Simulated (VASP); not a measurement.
Input of a VASP 6.6.1 run:

The input INCAR:

```
ALGO = Normal
EDIFF = 1E-6
ENCUT = 600
GGA = PS
GGA_COMPAT = False
ISIF = 2
ISMEAR = 0
LASPH = True
LCHARG = True
LELF = True
LREAL = False
LVHAR = True
LWAVE = False
NBANDS = 24
NELM = 120
PREC = Accurate
SIGMA = 0.15
```

KPOINTS

```
k-points
0
Gamma
  12 12 8
```

POSCAR

```
TiC
1.0
    0.0000000515     -2.1467785930     -2.1467775389
    0.0000003429      2.1467774170     -2.1467763629
    4.2925702490      0.0000002913     -0.0000003944
Ti C
2 2
Direct
    0.4999997181      0.5000010283      0.5000005638
    0.0000002819     -0.0000010283     -0.0000005638
    0.5000019055      0.5000011468     -0.0000002695
   -0.0000019055     -0.0000011468      0.5000002695
```

Potentials or basis: VASP PAW PBE potentials, release 64 (Ti_sv, C).

Command:

```console
$ cat potpaw_PBE.64/Ti_sv/POTCAR potpaw_PBE.64/C/POTCAR > POTCAR
$ mpirun -np 1 vasp_std > vasp.out
```

Question: Estimate the pressure.

Answer: 0.2 GPa.

Question: Estimate the band gap on the k mesh.

Answer: Zero (bands 16 and 17 overlap by 1.09 eV).

Caveat: the PAW data sets were made with another functional, which shifts forces and pressure a little.

Run time: the PBEsol single point behind this (4 atoms in its input) took 2.6 min (wall time) on one MPI rank of virtual AMD Turin. The host was shared, so the time is rough.
